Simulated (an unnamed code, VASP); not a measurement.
RbGeN: VASP beside the unnamed code

```
Rb Ge N
1.0
     2.16265   -5.61344    0.00000
     2.16265    5.61344    0.00000
     0.00000    0.00000    6.16975
Rb Ge N
2 2 2
Cartesian
  2.1626 2.1392 1.5424
  2.1626 -2.1392 4.6273
  2.1626 1.1731 4.6273
  2.1626 -1.1731 1.5424
  0.0000 0.0000 3.0849
  0.0000 0.0000 0.0000
```

Change from the starting cell: species swapped into the YAlGe type (Cmcm, No. 63).

Alike in both runs: task relaxation of cell and atoms; functional PBE; k mesh 4 × 4 × 4; occupations gaussian, width 0.1 eV; no spin polarisation.

```csv
,VASP,unnamed code
version,VASP 6.6.1,unnamed code
potentials or method,"VASP PAW PBE potentials, release 64 (Rb_sv, Ge_d, N), cutoff 600 eV","scalar-relativistic, plane waves, PAW"
valence electrons in the cell,56,56
```

|  | VASP | unnamed code | unnamed code less VASP |
| --- | --- | --- | --- |
| gap on the k mesh at the Fermi level, each at its own relaxed structure (eV) | none | none | - |
| relaxed volume (Å³/atom) | 19.63 | 19.75 | +0.117 |
| relaxed cell length with the largest relative difference (Å) | 6.930 | 6.981 | +0.0511 |

A gap of «none» marks a metal or a gap that the smearing closes.

The k mesh is coarse, so the values compare programs but aren't converged. Noted on VASP's run: the volume moved by over 15 %.

How long it took:

- unnamed code: 94 s of wall time on 1 thread of an Arm Neoverse V2, started by `dft run input.yaml --threads 1 --pin off --max-ram 2560MiB --backend cpu --events-out ev --progress --plain --runs-dir out`.

Each run was timed once on a host shared with other jobs, which can slow it. The unnamed code's time covers its whole relaxation, of 15 steps. The unnamed code was a development build. These times show the scale of the cost.
